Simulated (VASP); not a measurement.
Crystal: Ca2SiC6.

```xyz
9
Lattice="5.6139 0.0000 0.0000 -2.8070 4.8618 0.0000 0.0000 0.0000 5.0805" Properties=species:S:1:pos:R:3 pbc="T T T"
Ca    0.0000    3.2412    2.5402
Ca    2.8070    1.6206    2.5402
Si    0.0000    0.0000    0.0000
C     2.8070    0.0000    0.9089
C    -1.4035    2.4309    0.9089
C     1.4035    2.4309    0.9089
C    -1.4035    2.4309    4.1716
C     2.8070    0.0000    4.1716
C     1.4035    2.4309    4.1716
```

The cell was generated, and may not be a known phase.

| Item | Value |
| --- | --- |
| Program | VASP 6.6.1 |
| Task | relaxation of cell and atoms |
| Functional | PBE |
| Potentials or basis | VASP PAW PBE potentials, release 64 (Ca_sv, Si, C) |
| Cutoff | 600 eV |
| k mesh | 6 × 6 × 4 |
| Occupations | gaussian, width 0.1 eV |
| Spin | no spin polarisation |

At the start: pressure -3.7 GPa; volume 15.41 Å³/atom.

Q: Where does the relaxation end?

A: Over 20 steps the energy falls by 1333.0 meV/atom and the volume is 18.49 Å³/atom (+20.0 %); space group P6/mmm (No. 191, to 0.1 Å) before and after.

The path:
```
step  energy change (eV)  largest force (eV/Å)  pressure (GPa)  volume (Å³)
   1              0.0000                7.8492           -3.70       138.67
   2              2.8842               45.4388           62.36       131.46
   3             -1.7245                8.2116           -3.89       137.65
   4             -4.2123                8.2541           -4.05       136.73
   5            -10.7000                3.4941            5.81       134.10
   6             -9.7503                9.2536           22.81       132.78
   7            -10.9574                1.2272            9.07       133.76
   8            -10.9819                0.0644           10.70       133.61
   9            -11.5681                2.3247            4.14       151.87
  10            -11.5682                2.4845            3.86       153.08
  11            -11.4415                2.8056           -5.60       164.87
  12            -11.6989                0.0119           -0.50       157.74
  13            -11.7662                0.0280           -0.46       158.90
  14            -11.9154                0.1466           -0.32       162.32
  15            -11.9751                0.6543            0.25       168.74
  16            -11.9904                0.5083            0.04       166.83
  17            -11.8843                2.1675           -2.80       168.37
  18            -11.9950                0.0211           -0.44       167.09
  19            -11.9950                0.0069           -0.43       167.09
  20            -11.9966                0.0207           -0.21       166.44
```

Final structure:
```
CELL_PARAMETERS angstrom
6.32633 0.00000 0.00000
-3.16317 5.47876 0.00000
0.00000 0.00000 4.80208
ATOMIC_POSITIONS crystal
Ca 0.33333 0.66667 0.50000
Ca 0.66667 0.33333 0.50000
Si 0.00000 0.00000 0.00000
C 0.50000 0.00000 0.13183
C 0.00000 0.50000 0.13183
C 0.50000 0.50000 0.13183
C 0.00000 0.50000 0.86817
C 0.50000 0.00000 0.86817
C 0.50000 0.50000 0.86817
```

Caveat: the volume moved by over 15 % at a fixed basis, so the end points are rough.

Cost: the PBE cell relaxation behind this (9 atoms in its input) took 34 min (wall time) on one MPI rank of Intel Xeon Platinum 8488C (Sapphire Rapids). Launch command: `mpirun -np 1 vasp_std > vasp.out`. The host was shared with other jobs.
